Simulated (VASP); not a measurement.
A run of VASP 6.6.1 is set up as follows.

Contents of INCAR:

```
PREC = Accurate ; ENCUT = 520
EDIFF = 1E-7 ; ISMEAR = 0
SIGMA = 0.1 ; LREAL = F
LASPH = T ; NELM = 80
ALGO = Normal ; ISIF = 2
LWAVE = F ; LCHARG = F
GGA = PE ; NBANDS = 34
```

KPOINTS

```
regular mesh
0
Gamma
  4 4 4
```

Contents of POSCAR:

```
AlAu2
1.0
    4.0562291909      0.0000000000      0.0000000000
    0.0000000000      4.0562291909      0.0000000000
    0.0000000000      0.0000000000      6.5975374649
Al Au
2 4
Direct
    0.0000000000      0.5000000000      0.7187398175
    0.5000000000      0.0000000000      0.2812601825
    0.0000000000      0.0000000000      0.0000000000
    0.5000000000      0.5000000000      0.0000000000
    0.0000000000      0.5000000000      0.3408085131
    0.5000000000      0.0000000000      0.6591914869
```

Potentials or basis: VASP PAW PBE potentials, release 64 (Al, Au).

Command:

```bash
$ cat potpaw_PBE.64/Al/POTCAR potpaw_PBE.64/Au/POTCAR > POTCAR
$ mpirun -np 1 vasp_std > vasp.out
```

Estimate the band gap on the k mesh.

zero (band 25 reaches 10.80 eV, above the bottom of band 26 at 6.90 eV).

Estimate the largest force.

0.010 eV/Å.

Estimate the pressure.

-0.2 GPa.

Forces in eV/Å, atoms in the order of the input:
```
Al   0.000  0.000 -0.004
Al   0.000  0.000  0.004
Au   0.000  0.000  0.000
Au   0.000  0.000  0.000
Au   0.000  0.000  0.010
Au   0.000  0.000 -0.010
```

Caveat: the k points lie up to 0.39 Å⁻¹ apart; spin-orbit coupling is left out, which moves the levels of the heavy elements.

Timing: the PBE single point behind this (6 atoms in its input) needed 27 s on one MPI rank of Intel Xeon 6975P-C (Granite Rapids). The host was shared with other jobs.
